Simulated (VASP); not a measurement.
# Si6Ru (Fmm2) in VASP: single point with PBE

Aim: the single point of Si6Ru with PBE.

Everything below comes from runs of VASP 6.6.1. Logs are shortened: lines on timing, memory, paths and dates and some standing lists are left out, and cuts for length are marked.

**1. The cell of the first run**

It takes space group Fmm2 (No. 42, orthorhombic). Conventional cell: a = 7.317 Å, b = 10.267 Å, c = 5.510 Å, α = 90.00°, β = 90.00°, γ = 90.00°. Within 3.2 Å of Si (site symmetry 1) lie 8 Si at 2.45 to 2.92 Å and 2 Ru at 2.52 to 2.87 Å. Within 3.4 Å of Si (site symmetry m) lie 1 Ru at 2.45 Å and 9 Si at 2.45 to 3.32 Å. Within 3.2 Å of Ru (site symmetry mm2) lie 10 Si at 2.45 to 2.87 Å.

The cell was generated, and may not be a known phase.

**2. Single point, PBE**

Input file INCAR:

```
PREC = Accurate ; ENCUT = 500
EDIFF = 1E-6 ; ISMEAR = 0
SIGMA = 0.1 ; LREAL = False
LASPH = True ; NELM = 120
ALGO = Normal ; ISIF = 2
LWAVE = False ; LCHARG = False
GGA = PE ; NBANDS = 28
GGA_COMPAT = False
```

Input file KPOINTS:

```
regular mesh
0
Gamma
  4 4 4
```

Input file POSCAR:

```
Si6Ru
1.0
    0.0000000000      5.1336910856      2.7550251359
    3.6584871239      0.0000000000      2.7550251359
    3.6584871239      5.1336910856      0.0000000000
Si Ru
6 1
Direct
    0.2307626259      0.1199247008      0.5134814233
    0.1199247008      0.2307626259      0.1358312500
    0.8641687500      0.4865185767      0.8800752992
    0.4865185767      0.8641687500      0.7692373741
    0.3831823807      0.7069841861      0.2930158139
    0.7069841861      0.3831823807      0.6168176193
    0.8710034798      0.8710034798      0.1289965202
```

Potentials or basis: VASP PAW PBE potentials, release 64 (Si, Ru_pv).

Run with:

```
$ cat potpaw_PBE.64/Si/POTCAR potpaw_PBE.64/Ru_pv/POTCAR > POTCAR
$ mpirun -np 1 vasp_std > vasp.out
```

OUTCAR:

```text
PREC = Accurate
   ENCUT = 500
   EDIFF = 1E-6
   ISMEAR = 0
   LREAL = False
   LASPH = True
   NELM = 120
   ISIF = 2
   GGA = PE

 ion  position               nearest neighbor table
   1  0.231  0.120  0.513-   5 2.45   5 2.46   7 2.52   4 2.63   6 2.64   3 2.68   2 2.69   7 2.87
                             3 2.92   3 2.92
   2  0.120  0.231  0.136-   6 2.45   6 2.46   7 2.52   3 2.63   5 2.64   4 2.68   1 2.69   7 2.87
                             4 2.92   4 2.92
   3  0.864  0.487  0.880-   5 2.45   5 2.46   7 2.52   2 2.63   6 2.64   1 2.68   4 2.69   7 2.87
                             1 2.92   1 2.92
   4  0.487  0.864  0.769-   6 2.45   6 2.46   7 2.52   1 2.63   5 2.64   2 2.68   3 2.69   7 2.87
                             2 2.92   2 2.92
   5  0.383  0.707  0.293-   7 2.45   3 2.45   1 2.45   1 2.46   3 2.46   2 2.64   4 2.64
   6  0.707  0.383  0.617-   7 2.45   4 2.45   2 2.45   4 2.46   2 2.46   1 2.64   3 2.64
   7  0.871  0.871  0.129-   5 2.45   6 2.45   1 2.52   4 2.52   3 2.52   2 2.52   4 2.87   2 2.87
                             3 2.87   1 2.87

  LATTYP: Found a face centered orthorhombic cell.
 ALAT       =     5.5100502718
 B/A-ratio  =     1.3279323939
 C/A-ratio  =     1.8633917414

  Lattice vectors:

 A1 = (   3.6584871239,   5.1336910856,   0.0000000000)
 A2 = (   0.0000000000,   5.1336910856,   2.7550251359)
 A3 = (   3.6584871239,   0.0000000000,   2.7550251359)

Analysis of symmetry for initial positions (statically):
=====================================================================
 Subroutine PRICEL returns:
 Original cell was already a primitive cell.

 Routine SETGRP: Setting up the symmetry group for a
 face centered orthorhombic supercell.

 Subroutine GETGRP returns: Found  4 space group operations
 (whereof  4 operations were pure point group operations)
 out of a pool of  8 trial point group operations.

The static configuration has the point symmetry C_2v.

Analysis of symmetry for dynamics (positions and initial velocities):
=====================================================================
 Subroutine PRICEL returns:
 Original cell was already a primitive cell.

 Routine SETGRP: Setting up the symmetry group for a
 face centered orthorhombic supercell.

 Subroutine GETGRP returns: Found  4 space group operations
 (whereof  4 operations were pure point group operations)
 out of a pool of  8 trial point group operations.

The dynamic configuration has the point symmetry C_2v.

 Subroutine INISYM returns: Found  4 space group operations
 (whereof  4 operations are pure point group operations),
 and found     1 'primitive' translations

----------------------------------------------------------------------------------------

                                     Primitive cell

  volume of cell :     103.4872

  direct lattice vectors                    reciprocal lattice vectors
     0.000000000  5.133691086  2.755025136    -0.136668514  0.097395810  0.181486547
     3.658487124  0.000000000  2.755025136     0.136668514 -0.097395810  0.181486547
     3.658487124  5.133691086  0.000000000     0.136668514  0.097395810 -0.181486547

  length of vectors
     5.826229283  4.579813483  6.303912452     0.247187365  0.247187365  0.247187365

  position of ions in fractional coordinates (direct lattice)
     0.230762626  0.119924701  0.513481423
     0.119924701  0.230762626  0.135831250
     0.864168750  0.486518577  0.880075299
     0.486518577  0.864168750  0.769237374
     0.383182381  0.706984186  0.293015814
     0.706984186  0.383182381  0.616817619
     0.871003480  0.871003480  0.128996520

  ion indices of the primitive-cell ions
   primitive index   ion index
                 1           1
                 2           2
                 3           3
                 4           4
                 5           5
                 6           6
                 7           7

----------------------------------------------------------------------------------------

 KPOINTS: regular mesh

Automatic generation of k-mesh.
 Grid dimensions read from file:
 generate k-points for:    4    4    4

 Generating k-lattice:

  Cartesian coordinates                     Fractional coordinates (reciprocal lattice)
    -0.034167129  0.024348952  0.045371637     0.250000000  0.000000000  0.000000000
     0.034167129 -0.024348952  0.045371637     0.000000000  0.250000000 -0.000000000
     0.034167129  0.024348952 -0.045371637     0.000000000 -0.000000000  0.250000000

  Length of vectors
     0.061796841  0.061796841  0.061796841

  Shift w.r.t. Gamma in fractional coordinates (k-lattice)
     0.000000000  0.000000000  0.000000000

 Subroutine IBZKPT returns following result:
 ===========================================

 Found     18 irreducible k-points:

 Following reciprocal coordinates:
            Coordinates               Weight
  0.000000  0.000000  0.000000      1.000000
  0.250000  0.000000  0.000000      8.000000
  0.500000  0.000000  0.000000      4.000000
  0.250000  0.250000  0.000000      2.000000
  0.500000  0.250000  0.000000      8.000000
 -0.250000  0.250000 -0.000000      4.000000
[... 10 lines left out ...]
 -0.250000  0.250000  0.500000      2.000000
  0.000000  0.500000  0.500000      1.000000
   k-points           NKPTS =     18   k-points in BZ     NKDIM =     18   number of bands    NBANDS=     28
   number of dos      NEDOS =    301   number of ions     NIONS =      7
   total plane-waves  NPLWV =  72576
   dimension x,y,z NGX =    42 NGY =   36 NGZ =   48
   dimension x,y,z NGXF=    84 NGYF=   72 NGZF=   96
   ions per type =               6   1
   NGX,Y,Z   is equivalent  to a cutoff of  11.98, 13.07, 12.66 a.u.
   NGXF,Y,Z  is equivalent  to a cutoff of  23.97, 26.14, 25.32 a.u.
 SYSTEM =  unknown system
   PREC   = accura    normal or accurate (medium, high low for compatibility)
   ISTART =      0    job   : 0-new  1-cont  2-samecut
   ICHARG =      2    charge: 1-file 2-atom 10-const
   ISPIN  =      1    spin polarized calculation?
   LNONCOLLINEAR =      F non collinear calculations
   LSORBIT =      F    spin-orbit coupling
   LASPH  =      T    aspherical Exc in radial PAW
   ENCUT  =  500.0 eV  36.75 Ry    6.06 a.u.  10.62  8.35 11.49*2*pi/ulx,y,z
   NELM   =    120;   NELMIN=  2; NELMDL= -5     # of ELM steps
   EDIFF  = 0.1E-05   stopping-criterion for ELM
   LREAL  =      F    real-space projection
[... 7 lines left out ...]
   TEBEG  =    0.0;   TEEND  =   0.0 temperature during run
   PSTRESS=    0.0 pullay stress
   NELECT =      38.0000    total number of electrons
   NUPDOWN=      -1.0000    fix difference up-down
   EMIN   =  10.00;   EMAX   =-10.00  energy-range for DOS
   EFERMI =   0.00;   METHOD = LEGACY
   ISMEAR =     0;   SIGMA  =   0.10  broadening in eV -4-tet -1-fermi 0-gaus
   EFERMI_NEDOS =   21; number of points for ismear=-14 and -15
   IALGO  =     38    algorithm
   IMIX   =      4    mixing-type and parameters
     AMIX     =   0.40;   BMIX     =  1.00
     AMIX_MAG =   1.60;   BMIX_MAG =  1.00
  volume/ion in A,a.u.               =      14.78        99.77
  Fermi-wavevector in a.u.,A,eV,Ry     =   1.172304  2.215334 18.698456  1.374298
  Thomas-Fermi vector in A             =   2.308735
   LORBIT       =      0    0 simple, 1 ext, 2 COOP (PROOUT), +10 PAW based schemes
   GGA     = PE    functional components
   LHFCALC =     F    Hartree Fock is set to
   AEXX    =    0.0000 exact exchange contribution
   IVDW    =     0    specifies the selected vdW correction
   LEPSILON=     F    determine dielectric tensor
   LRPA    =     F    only Hartree local field effects (RPA)
 non-spin polarized calculation
 Gauss-broadening in eV      SIGMA  =   0.10
  energy-cutoff  :      500.00
  volume of cell :      103.49
 maximum number of plane-waves:      2646
   NGX = 21   NGY = 17   NGZ = 23

 number of electron      38.0000000 magnetization

 Free energy of the ion-electron system (eV)
  ---------------------------------------------------
  ext. energy  EPLUGINS =         0.00000000
  ---------------------------------------------------
  free energy    TOTEN  =       -40.86741050 eV

  energy without entropy =      -40.84736928  energy(sigma->0) =      -40.85738989

 E-fermi :   9.9208     XC(G=0): -11.3538

 val. band max:        9.9017295626   @ k =   0.2500   0.0000   0.0000
 cond. band min:       9.9425832460   @ k =  -0.2500   0.2500   0.2500
 fundamental gap:      0.0408536834
 Fermi energy:         9.9207605621

 k-point     1 :       0.0000    0.0000    0.0000
  band No.  band energies     occupation
      1     -32.8671      2.00000
      2     -32.8441      2.00000
      3     -32.7044      2.00000
      4      -3.7967      2.00000
      5       0.6506      2.00000
      6       2.5189      2.00000
[... 20 lines left out ...]
     27      15.0217      0.00000
     28      15.8595      0.00000

 k-point     2 :       0.2500    0.0000    0.0000
  band No.  band energies     occupation
      1     -32.8674      2.00000
      2     -32.8445      2.00000
      3     -32.7044      2.00000
      4      -3.2566      2.00000
      5       0.1547      2.00000
      6       1.1105      2.00000
[... 20 lines left out ...]
     27      14.3581      0.00000
     28      14.9861      0.00000

 k-point     3 :       0.5000    0.0000    0.0000
  band No.  band energies     occupation
      1     -32.8677      2.00000
      2     -32.8450      2.00000
      3     -32.7043      2.00000
      4      -1.8539      2.00000
      5      -1.5717      2.00000
      6       0.6381      2.00000
[... 430 lines left out ...]
      3     -32.7044      2.00000
      4      -1.8142      2.00000
      5      -1.0074      2.00000
      6      -0.1754      2.00000
[... 20 lines left out ...]
     27      13.4611      0.00000
     28      15.7630      0.00000

 k-point    18 :       0.0000    0.5000    0.5000
  band No.  band energies     occupation
      1     -32.8681      2.00000
      2     -32.8459      2.00000
      3     -32.7042      2.00000
      4      -1.1776      2.00000
      5      -1.1361      2.00000
      6       0.5160      2.00000
[... 20 lines left out ...]
     27      14.3825      0.00000
     28      15.3264      0.00000

------------------------ aborting loop because EDIFF is reached ----------------------------------------

  FORCE on cell =-STRESS in cart. coord.  units (eV):
  Direction    XX          YY          ZZ          XY          YZ          ZX
  --------------------------------------------------------------------------------------
  -------------------------------------------------------------------------------------
  Total        0.0086620     -0.1633680     -0.1078871      0.0000000      0.0000000      0.0000000
  in kB        0.1341038     -2.5292445     -1.6702952      0.0000000      0.0000000      0.0000000
  external PRESSURE =      -1.3551453 kB  Pullay stress =       0.0000000 kB

 VOLUME and BASIS-vectors are now :
 -----------------------------------------------------------------------------
  energy-cutoff  :      500.00
  volume of cell :      103.49
      direct lattice vectors                 reciprocal lattice vectors
     0.000000000  5.133691086  2.755025136    -0.136668514  0.097395810  0.181486547
     3.658487124  0.000000000  2.755025136     0.136668514 -0.097395810  0.181486547
     3.658487124  5.133691086  0.000000000     0.136668514  0.097395810 -0.181486547

 POSITION                                       TOTAL-FORCE (eV/Angst)
 -----------------------------------------------------------------------------------
      2.31731      3.82072      0.96615         0.007297     -0.013143      0.005556
      1.34118      1.31297      0.96615        -0.007297      0.013143      0.005556
      4.99967      8.95441      3.72118        -0.007297     -0.013143      0.005556
      5.97580      6.44666      3.72118         0.007297      0.013143      0.005556
      3.65849      3.47139      3.00344         0.000000     -0.003070     -0.008305
      3.65849      6.79599      3.00344         0.000000      0.003070     -0.008305
      3.65849      5.13369      4.79927         0.000000      0.000000     -0.005614
 -----------------------------------------------------------------------------------
    total drift:                                0.000024      0.000013      0.000202

  FREE ENERGIE OF THE ION-ELECTRON SYSTEM (eV)
  ---------------------------------------------------
  free  energy   TOTEN  =       -40.8674105033 eV

  energy  without entropy=      -40.8473692794  energy(sigma->0) =      -40.85738989
```

Run time: 72 s. Hardware: 1 thread of Intel Xeon 8481C, shared host; peak memory 0.26 GiB.

Results:

```yaml
Free_energy: -40.8674 eV
Pressure: -0.1 GPa
Largest_force: 0.016 eV/Å
Band_gap_on_the_k_mesh: zero (bands 19 and 20 overlap by 1.67 eV)
```

Forces in eV/Å, atoms in the order of the input:
```
Si   0.007 -0.013  0.006
Si  -0.007  0.013  0.006
Si  -0.007 -0.013  0.006
Si   0.007  0.013  0.006
Si   0.000 -0.003 -0.008
Si   0.000  0.003 -0.008
Ru   0.000  0.000 -0.006
```

Caveat: the k points lie up to 0.39 Å⁻¹ apart, too coarse for converged energies and pressures of a metal.

The gap in the log of VASP goes by the Fermi energy; the results here count the filled bands.